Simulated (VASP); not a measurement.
# Si in VASP: a series of runs

The runs below take Si through single point, with PBE+D3(BJ).

Program: VASP 6.6.1. These are calculated values, not measurements. Logs are shortened: lines on timing, memory, paths and dates and some standing lists are left out, and cuts for length are marked.

## (1) The cell of the first run

The cell holds a slab with vacuum, 4 atoms: a = 3.847 Å, b = 3.847 Å, c = 18.445 Å, α = 90.00°, β = 90.00°, γ = 120.00°.

## (2) Single point, PBE+D3(BJ)

INCAR reads:

```
ALGO = Normal
DIPOL = 0.5 0.5 0.397
EDIFF = 1E-6
ENCUT = 520
GGA = PE
IDIPOL = 3
ISIF = 2
ISMEAR = 0
IVDW = 12
LASPH = T
LCHARG = F
LDIPOL = T
LREAL = F
LWAVE = F
NBANDS = 16
NELM = 80
PREC = Accurate
SIGMA = 0.1
```

KPOINTS reads:

```
k-points
0
Gamma
  9 9 1
```

POSCAR reads:

```
Si
1.0
    3.8472023583      0.0000000000      0.0000000000
   -1.9236011791      3.3317749758      0.0000000000
    0.0000000000      0.0000000000     18.4446971457
Si
4
Direct
    0.3333333333      0.6666666667      0.2695814701
    0.6666666667      0.3333333333      0.2439725610
    0.7777777778      0.2222222222      0.5500061652
    1.1111111111     -0.1111111111      0.5243972561
```

Potentials or basis: VASP PAW PBE potentials, release 64 (Si).

Launch:

```bash
$ cat potpaw_PBE.64/Si/POTCAR > POTCAR
$ mpirun -np 1 vasp_std > vasp.out
```

OUTCAR:

```text
EDIFF = 1E-6
   ENCUT = 520
   GGA = PE
   ISIF = 2
   ISMEAR = 0
   IVDW = 12
   LASPH = T
   LREAL = F
   NELM = 80
   PREC = Accurate
 IVDW          = 12

 ion  position               nearest neighbor table
   1  0.333  0.667  0.270-   2 2.27   2 2.27   2 2.27
   2  0.667  0.333  0.244-   1 2.27   1 2.27   1 2.27
   3  0.778  0.222  0.550-   4 2.27   4 2.27   4 2.27
   4  0.111  0.889  0.524-   3 2.27   3 2.27   3 2.27

  LATTYP: Found a hexagonal cell.
 ALAT       =     3.8472023583
 C/A-ratio  =     4.7943142647

  Lattice vectors:

 A1 = (   3.8472023583,   0.0000000000,   0.0000000000)
 A2 = (  -1.9236011791,   3.3317749758,   0.0000000000)
 A3 = (   0.0000000000,   0.0000000000,  18.4446971457)

Analysis of symmetry for initial positions (statically):
=====================================================================
 Subroutine PRICEL returns:
 Original cell was already a primitive cell.

 Routine SETGRP: Setting up the symmetry group for a
 hexagonal supercell.

 Subroutine GETGRP returns: Found  4 space group operations
 (whereof  2 operations were pure point group operations)
 out of a pool of 24 trial point group operations.

The static configuration has the point symmetry C_1h.
 The point group associated with its full space group is C_2h.

Analysis of symmetry for dynamics (positions and initial velocities):
=====================================================================
 Subroutine PRICEL returns:
 Original cell was already a primitive cell.

 Routine SETGRP: Setting up the symmetry group for a
 hexagonal supercell.

 Subroutine GETGRP returns: Found  4 space group operations
 (whereof  2 operations were pure point group operations)
 out of a pool of 24 trial point group operations.

The dynamic configuration has the point symmetry C_1h.
 The point group associated with its full space group is C_2h.

 Subroutine INISYM returns: Found  4 space group operations
 (whereof  2 operations are pure point group operations),
 and found     1 'primitive' translations

----------------------------------------------------------------------------------------

                                     Primitive cell

  volume of cell :     236.4244

  direct lattice vectors                    reciprocal lattice vectors
     3.847202358  0.000000000  0.000000000     0.259929140  0.150070159  0.000000000
    -1.923601179  3.331774976  0.000000000     0.000000000  0.300140318  0.000000000
     0.000000000  0.000000000 18.444697146     0.000000000  0.000000000  0.054216125
[... 98 lines left out ...]
   NELECT =      16.0000    total number of electrons
   NUPDOWN=      -1.0000    fix difference up-down
   EMIN   =  10.00;   EMAX   =-10.00  energy-range for DOS
   EFERMI =   0.00;   METHOD = LEGACY
   ISMEAR =     0;   SIGMA  =   0.10  broadening in eV -4-tet -1-fermi 0-gaus
   EFERMI_NEDOS =   21; number of points for ismear=-14 and -15
   IALGO  =     38    algorithm
   IMIX   =      4    mixing-type and parameters
     AMIX     =   0.40;   BMIX     =  1.00
     AMIX_MAG =   1.60;   BMIX_MAG =  1.00
  volume/ion in A,a.u.               =      59.11       398.87
  Fermi-wavevector in a.u.,A,eV,Ry     =   0.667141  1.260713  6.055636  0.445077
  Thomas-Fermi vector in A             =   1.741657
   LORBIT       =      0    0 simple, 1 ext, 2 COOP (PROOUT), +10 PAW based schemes
   GGA     = PE    functional components
   LHFCALC =     F    Hartree Fock is set to
   AEXX    =    0.0000 exact exchange contribution
   IVDW    =    12    specifies the selected vdW correction
   LEPSILON=     F    determine dielectric tensor
   LRPA    =     F    only Hartree local field effects (RPA)
 non-spin polarized calculation
 Gauss-broadening in eV      SIGMA  =   0.10
  energy-cutoff  :      520.00
  volume of cell :      236.42
 maximum number of plane-waves:      6399
 NGX is ok and might be reduce to    30
   NGX = 15   NGY = 15   NGZ = 69

 dipolmoment           0.000000      0.000000      0.000007 electrons x Angstroem

 number of electron      16.0000001 magnetization

 dipolmoment           0.000000      0.000000     -0.000001 electrons x Angstroem

 Free energy of the ion-electron system (eV)
  ---------------------------------------------------
  ext. energy  EPLUGINS =         0.00000000
  ---------------------------------------------------
  free energy    TOTEN  =       -19.14105254 eV

  energy without entropy =      -19.13812857  energy(sigma->0) =      -19.13959056

 E-fermi :  -0.9911     XC(G=0):  -4.3163

 val. band max:       -1.0327558557   @ k =   0.3333   0.3333   0.0000
 cond. band min:      -0.9499209646   @ k =   0.3333   0.3333   0.0000
 fundamental gap:      0.0828348912
 Fermi energy:        -0.9910924250

 k-point     1 :       0.0000    0.0000    0.0000
  band No.  band energies     occupation
      1     -12.1031      2.00000
      2     -12.0785      2.00000
      3      -4.3676      2.00000
      4      -4.0144      2.00000
      5      -2.1777      2.00000
      6      -2.1755      2.00000
[... 433 lines left out ...]
      3      -8.0533      2.00000
      4      -8.0455      2.00000
      5      -5.0419      2.00000
      6      -5.0356      2.00000
[... 8 lines left out ...]
     15       4.6078      0.00000
     16       5.1523      0.00000

 [... further k-points ...]

------------------------ aborting loop because EDIFF is reached ----------------------------------------

 vacuum level on the upper side and lower side of the slab       (xc-potential included)        -0.151        -0.151

 Edisp (eV)   -0.88152

 E8    (eV) :    -0.3734

  FORCE on cell =-STRESS in cart. coord.  units (eV):
  Direction    XX          YY          ZZ          XY          YZ          ZX
  --------------------------------------------------------------------------------------
  -------------------------------------------------------------------------------------
  Total      -0.09643    -0.08290    -0.57740     0.01172    -0.01692     0.02931
  in kB      -0.65346    -0.56176    -3.91288     0.07941    -0.11469     0.19864
  external pressure =       -1.71 kB  Pullay stress =        0.00 kB

 VOLUME and BASIS-vectors are now :
 -----------------------------------------------------------------------------
  energy-cutoff  :      520.00
  volume of cell :      236.42
      direct lattice vectors                 reciprocal lattice vectors
     3.847202358  0.000000000  0.000000000     0.259929140  0.150070159  0.000000000
    -1.923601179  3.331774976  0.000000000     0.000000000  0.300140318  0.000000000
     0.000000000  0.000000000 18.444697146     0.000000000  0.000000000  0.054216125

 POSITION                                       TOTAL-FORCE (eV/Angst)
 -----------------------------------------------------------------------------------
     -0.00000      2.22118      4.97235        -0.005891      0.003401      0.070281
      1.92360      1.11059      4.50000        -0.000313      0.000181      0.039156
      2.56480      0.74039     10.14470         0.000313     -0.000181     -0.039156
     -1.28240      2.96158      9.67235         0.005891     -0.003401     -0.070281
 -----------------------------------------------------------------------------------
    total drift:                               -0.000000      0.000000     -0.000005

  FREE ENERGIE OF THE ION-ELECTRON SYSTEM (eV)
  ---------------------------------------------------
  free  energy   TOTEN  =       -20.0225758747 eV

  energy  without entropy=      -20.0196518966  energy(sigma->0) =      -20.02111389

 vacuum level on the upper side and lower side of the slab         3.492         3.493
```

OSZICAR:

```text
N       E                     dE             d eps       ncg     rms          rms(c)
DAV:   1     0.576870666787E+02    0.57687E+02   -0.47727E+03   800   0.704E+02
DAV:   2    -0.148121101372E+02   -0.72499E+02   -0.65741E+02  1128   0.119E+02
DAV:   3    -0.196305337102E+02   -0.48184E+01   -0.47458E+01  1152   0.309E+01
DAV:   4    -0.197691069123E+02   -0.13857E+00   -0.13837E+00  1112   0.681E+00
[... 12 lines left out ...]
DAV:  17    -0.191409585953E+02   -0.82293E-04   -0.55768E-06  1096   0.113E-02    0.156E-02
DAV:  18    -0.191410285645E+02   -0.69969E-04   -0.52275E-06   936   0.869E-03    0.700E-03
DAV:  19    -0.191410481001E+02   -0.19536E-04   -0.69000E-07   848   0.351E-03    0.789E-03
DAV:  20    -0.191410515773E+02   -0.34772E-05   -0.27499E-07   856   0.251E-03    0.229E-03
DAV:  21    -0.191410525445E+02   -0.96717E-06   -0.89798E-08   808   0.141E-03
   1 F= -.20022576E+02 E0= -.20021114E+02  d E =-.292398E-02
```

stdout:

```text
POSCAR found type information on POSCAR Si
 POSCAR found :  1 types and       4 ions
 scaLAPACK will be used
 LDA part: xc-table for (Slater+PW92), standard interpolation
 POSCAR, INCAR and KPOINTS ok, starting setup
 FFT: planning ... GRIDC
 FFT: planning ... GRID_SOFT
 FFT: planning ... GRID
 WAVECAR not read
 entering main loop
```

It took 70 s on 1 thread of AMD EPYC 9R45 (Zen 5), shared host; peak memory 0.33 GiB.

What came out:

| Quantity | Value |
| --- | --- |
| Free energy | -20.0226 eV |
| Largest force | 0.071 eV/Å |
| Band gap on the k mesh | 0.08 eV, direct |
| Dispersion energy per atom | -0.220 eV |

Forces on the atoms (eV/Å):
```
Si  -0.006  0.003  0.070
Si   0.000  0.000  0.039
Si   0.000  0.000 -0.039
Si   0.006 -0.003 -0.070
```

## (3) Single point, PBE+D3(BJ)

INCAR reads:

```
  ALGO = Normal
  DIPOL = 0.5 0.5 0.372
  EDIFF = 1E-6
  ENCUT = 520
  GGA = PE
  IDIPOL = 3
  ISIF = 2
  ISMEAR = 0
  IVDW = 12
  LASPH = True
  LCHARG = False
  LDIPOL = True
  LREAL = False
  LWAVE = False
  NBANDS = 16
  NELM = 80
  PREC = Accurate
  SIGMA = 0.1
```

KPOINTS is that of step 2.

Changes to POSCAR since step 2:

```diff
@@ -10,3 +10,3 @@
     0.6666666667      0.3333333333      0.2439725610
-    0.7777777778      0.2222222222      0.5500061652
-    1.1111111111     -0.1111111111      0.5243972561
+    0.8888888889      0.1111111111      0.4995851693
+    1.2222222222     -0.2222222222      0.4739762602
```

Potentials or basis: VASP PAW PBE potentials, release 64 (Si).

Launch:

```bash
$ cat potpaw_PBE.64/Si/POTCAR > POTCAR
$ mpirun -np 1 vasp_std > vasp.out
```

OUTCAR:

```text
EDIFF = 1E-6
   ENCUT = 520
   GGA = PE
   ISIF = 2
   ISMEAR = 0
   IVDW = 12
   LASPH = True
   LREAL = False
   NELM = 80
   PREC = Accurate
 IVDW          = 12

 ion  position               nearest neighbor table
   1  0.333  0.667  0.270-   2 2.27   2 2.27   2 2.27
   2  0.667  0.333  0.244-   1 2.27   1 2.27   1 2.27
   3  0.889  0.111  0.500-   4 2.27   4 2.27   4 2.27
   4  0.222  0.778  0.474-   3 2.27   3 2.27   3 2.27

  LATTYP: Found a hexagonal cell.
 ALAT       =     3.8472023583
[... 667 lines left out ...]
  --------------------------------------------------------------------------------------
  -------------------------------------------------------------------------------------
  Total      -0.13398    -0.05870    -1.12468     0.06519    -0.10790     0.18689
  in kB      -0.90791    -0.39780    -7.62159     0.44177    -0.73122     1.26650
  external pressure =       -2.98 kB  Pullay stress =        0.00 kB

 VOLUME and BASIS-vectors are now :
 -----------------------------------------------------------------------------
  energy-cutoff  :      520.00
  volume of cell :      236.42
      direct lattice vectors                 reciprocal lattice vectors
     3.847202358  0.000000000  0.000000000     0.259929140  0.150070159  0.000000000
    -1.923601179  3.331774976  0.000000000     0.000000000  0.300140318  0.000000000
     0.000000000  0.000000000 18.444697146     0.000000000  0.000000000  0.054216125

 POSITION                                       TOTAL-FORCE (eV/Angst)
 -----------------------------------------------------------------------------------
     -0.00000      2.22118      4.97235        -0.041522      0.023973      0.266703
      1.92360      1.11059      4.50000        -0.006384      0.003686      0.020539
      3.20600      0.37020      9.21470         0.006384     -0.003686     -0.020539
     -0.64120      2.59138      8.74235         0.041522     -0.023973     -0.266703
 -----------------------------------------------------------------------------------
    total drift:                                0.000000     -0.000000     -0.000004

  FREE ENERGIE OF THE ION-ELECTRON SYSTEM (eV)
  ---------------------------------------------------
  free  energy   TOTEN  =       -20.2103494382 eV

  energy  without entropy=      -20.2091003537  energy(sigma->0) =      -20.20972490

 vacuum level on the upper side and lower side of the slab         3.510         3.510
```

Wall time 70 s (1 thread of AMD EPYC 9R45 (Zen 5), shared host); peak memory 0.33 GiB.

What came out:

```
Free energy                : -20.2103 eV
Largest force              : 0.271 eV/Å
Band gap on the k mesh     : 0.18 eV, direct
Dispersion energy per atom : -0.249 eV
```

Forces on the atoms (eV/Å):
```
Si  -0.042  0.024  0.267
Si  -0.006  0.004  0.021
Si   0.006 -0.004 -0.021
Si   0.042 -0.024 -0.267
```

## (4) Single point, PBE+D3(BJ)

INCAR reads:

```
SYSTEM = Si
PREC = Accurate
ENCUT = 520
EDIFF = 1E-6
ISMEAR = 0
SIGMA = 0.1
LREAL = .FALSE.
LASPH = .TRUE.
NELM = 80
ALGO = Normal
ISIF = 2
LWAVE = .FALSE.
LCHARG = .TRUE.
LDIPOL = .TRUE.
IDIPOL = 3
DIPOL = 0.5 0.5 0.386
GGA = PE
IVDW = 12
LELF = .TRUE.
LVHAR = .TRUE.
LVACPOTAV = .TRUE.
NBANDS = 16
```

KPOINTS reads:

```
regular mesh
0
G
  9 9 1
  0 0 0
```

Changes to POSCAR since step 3:

```diff
@@ -10,3 +10,3 @@
     0.6666666667      0.3333333333      0.2439725610
-    0.8888888889      0.1111111111      0.4995851693
-    1.2222222222     -0.2222222222      0.4739762602
+    0.8888888889      0.1111111111      0.5283197153
+    1.2222222222     -0.2222222222      0.5027108062
```

Launch:

```bash
$ cat potpaw_PBE.64/Si/POTCAR > POTCAR
$ mpirun -np 1 vasp_std > vasp.out
```

Run time: 73 s. Hardware: 1 thread of AMD EPYC 9R45 (Zen 5), shared host; peak memory 0.33 GiB.

The run converged. Its results:

```yaml
Free_energy: -20.0880 eV
Largest_force: 0.139 eV/Å
Band_gap_on_the_k_mesh: 0.09 eV, direct
Dispersion_energy_per_atom: -0.231 eV
```

Forces in eV/Å, atoms in the order of the input:
```
Si  -0.014  0.008  0.138
Si  -0.001  0.001  0.041
Si   0.001 -0.001 -0.041
Si   0.014 -0.008 -0.138
```

Levels at points of the mesh, in eV from the valence-band top:
```csv
k point,band 5,band 6,band 7,band 8,band 9,band 10,band 11,band 12
"(0.00, 0.00, 0.00)",-1.15,-1.14,-1.14,-1.12,2.09,2.13,2.22,3.08
```

[end of part 1 of 2]
